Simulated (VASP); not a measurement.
HfC: relaxation of cell and atoms with PBE

Crystal: HfC.

```
Hf C
1.0
     3.28805    0.00000    0.00000
     1.64402    2.84753    0.00000
     1.64402    0.94918    2.68468
Hf C
1 1
Direct
  0.50000 0.50000 0.50000
  0.00000 0.00000 0.00000
```

| Property | Result |
| --- | --- |
| Program | VASP 6.6.1 |
| Task | relaxation of cell and atoms |
| Functional | PBE |
| Potentials or basis | VASP PAW PBE potentials, release 64 (Hf_pv, C) |
| Cutoff | 600 eV |
| k mesh | 10 × 10 × 10 |
| Occupations | methfessel-paxton, width 0.1 eV |
| Spin | no spin polarisation |
| Dipole correction | no |
| Further INCAR settings | ALGO = Normal; EDIFF = 1e-07; IBRION = 2; EDIFFG = -0.01; NSW = 80; ISIF = 3 |

```
Relaxed volume                        : 12.54 Å³/atom
Relaxed cell                          : a = 3.286 Å, b = 3.286 Å, c = 3.286 Å, α = 60.00°, β = 60.00°, γ = 60.00°
Space group after relaxing (to 0.1 Å) : Fm-3m (No. 225)
Energy gained by relaxing             : 0.0 meV/atom
Ionic steps                           : 3
Pressure after relaxing               : 0.0 GPa
Band gap on the k mesh                : zero (bands 7 and 8 overlap by 1.41 eV)
```

Final structure:
```cif
data_structure
_symmetry_space_group_name_H-M 'P 1'
_symmetry_Int_Tables_number 1
_cell_length_a 3.2855
_cell_length_b 3.2855
_cell_length_c 3.2855
_cell_angle_alpha 60.000
_cell_angle_beta 60.000
_cell_angle_gamma 60.000
_cell_volume 25.08
loop_
_atom_site_label
_atom_site_type_symbol
_atom_site_fract_x
_atom_site_fract_y
_atom_site_fract_z
_atom_site_occupancy
Hf1 Hf 0.50000 0.50000 0.50000 1
C1 C 0.00000 0.00000 0.00000 1
```

Levels at points of the mesh, in eV from the Fermi level:
| k point | band 3 | band 4 | band 5 | band 6 | band 7 | band 8 | band 9 | band 10 | band 11 |
| --- | --- | --- | --- | --- | --- | --- | --- | --- | --- |
| (0.00, 0.00, 0.00) | -29.60 | -12.36 | 0.96 | 0.96 | 0.96 | 1.35 | 1.35 | 1.35 | 3.36 |
| (0.50, 0.00, 0.00) | -29.67 | -8.61 | -6.19 | -3.03 | -3.03 | 5.29 | 5.29 | 5.75 | 6.52 |
| (0.50, 0.50, 0.00) | -29.83 | -10.46 | -2.63 | -1.82 | -0.14 | -0.14 | 5.28 | 6.71 | 6.71 |

It took 36 s on 1 thread of Intel Xeon 8481C, on a shared host, peak memory 0.17 GiB.

Caveat: spin-orbit coupling is left out, which moves the levels of the heavy elements.
